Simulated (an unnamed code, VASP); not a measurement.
One calculation of Ti36H, two programs

```
Ti H
1.0
     8.81807    0.00000    0.00000
    -4.40904    7.63667    0.00000
     0.00000    0.00000    9.29704
Ti H
36 1
Direct
  0.10523 0.21892 0.12499
  0.21815 0.10361 0.37482
  0.11233 0.22224 0.62512
  0.22284 0.11109 0.87547
  0.11040 0.55631 0.12428
  0.21991 0.44663 0.37461
  0.11016 0.55449 0.62566
  0.22214 0.44414 0.87509
  0.11048 0.88591 0.12365
  0.22162 0.77720 0.37691
  0.11054 0.88777 0.62655
  0.22243 0.77663 0.87522
  0.44750 0.21998 0.12570
  0.55658 0.10990 0.37593
  0.44372 0.22159 0.62444
  0.55542 0.11092 0.87394
  0.44793 0.56162 0.12467
  0.56116 0.44781 0.37538
  0.44410 0.55572 0.62512
  0.55465 0.44344 0.87454
  0.44494 0.88912 0.12311
  0.55636 0.77966 0.37575
  0.44477 0.88879 0.62418
  0.55692 0.77897 0.87383
  0.77751 0.22076 0.12335
  0.88746 0.11086 0.37673
  0.77759 0.22257 0.62456
  0.88818 0.11025 0.87341
  0.77888 0.55591 0.12373
  0.88852 0.44478 0.37634
  0.77878 0.55568 0.62652
  0.88909 0.44407 0.87614
  0.77816 0.88996 0.12397
  0.88966 0.77673 0.37637
  0.77800 0.88811 0.62373
  0.88841 0.77779 0.87595
  0.33345 0.33328 0.24991
```

Alike in both runs: functional PBE; k mesh 2 × 2 × 2; occupations methfessel-paxton of order 1, width 0.1 eV; no spin polarisation.

The unnamed code relaxed the structure, and its values are those at the end. VASP's run is a single point on that final structure, the one shown.

|  | VASP | unnamed code |
| --- | --- | --- |
| version | VASP 6.6.1 | unnamed code |
| potentials or method | VASP PAW PBE potentials, release 64 (Ti_sv, H) | plane-wave PAW DFT |
| plane-wave cutoff (eV) | 520 | 420 |
| valence electrons in the cell | 433 | 433 |

|  | VASP | unnamed code | unnamed code less VASP |
| --- | --- | --- | --- |
| rms of the force components (eV/Å) | 0.008 | 0.008 | -0.0003 |

With one functional, cell and mesh, what is left measures potentials, basis and numerics.

The k mesh is coarse, so the values compare programs but aren't converged.

Cost of the runs:

|  | unnamed code | VASP |
| --- | --- | --- |
| wall time | 9.6 s | not given |
| run on | 2 threads | 1 MPI rank |
| processor | AMD EPYC 7R13 (Zen 3) | AMD EPYC 7R13 (Zen 3) |
| GPUs | 1 NVIDIA H100 GPU | 1 NVIDIA H100 GPU |
| launch command | not recorded | `mpirun -np 1 vasp_std > vasp.out` |

Each run was timed once on a shared host, so it is rough. The unnamed code's time covers its whole relaxation, of 4 steps. The unnamed code was a development build. These times show the scale of the cost.
